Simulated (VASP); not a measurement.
Input of a VASP 6.6.1 run:

The input INCAR:

```
SYSTEM = GaN
ALGO = Normal
EDIFF = 1E-8
ENCUT = 520
ISIF = 2
ISMEAR = 0
LASPH = .TRUE.
LCALCEPS = .TRUE.
LCHARG = .FALSE.
LMIXTAU = .TRUE.
LREAL = .FALSE.
LWAVE = .FALSE.
METAGGA = R2SCAN
NELM = 60
PREC = Accurate
SIGMA = 0.01
```

File KPOINTS:

```
k-points
0
G
  8 8 8
  0 0 0
```

File POSCAR:

```
GaN
1.0
    0.0000000000      2.2489525411      2.1814839649
    2.2489525411      0.0000000000      2.1814839649
    2.2489525411      2.2489525411      0.0000000000
Ga N
1 1
Direct
    0.0000000000      0.0000000000      0.0000000000
    0.2500000000      0.2500000000      0.2500000000
```

Potentials or basis: VASP PAW PBE potentials, release 64 (Ga_d, N).

Launch:

```console
$ cat potpaw_PBE.64/Ga_d/POTCAR potpaw_PBE.64/N/POTCAR > POTCAR
$ mpirun -np 1 vasp_std > vasp.out
```

(1) Predict the electronic dielectric tensor (diagonal).

(2) Predict the Born charges (mean of the diagonal).

(3) Predict the band gap on the k mesh.

Results:

(1) 5.30, 5.30, 5.25.

(2) Ga +2.65; N -2.65 e.

(3) 2.27 eV.

Caveat: the cell differs from its parent crystal (uniaxial z strain -3.0%); the structure was generated, so it needn't be the stable form of GaN.

The VASP run behind this (2 atoms in its input) took 46 min on one MPI rank of Intel Xeon 8259CL. The host was shared with other jobs, which can slow a run.
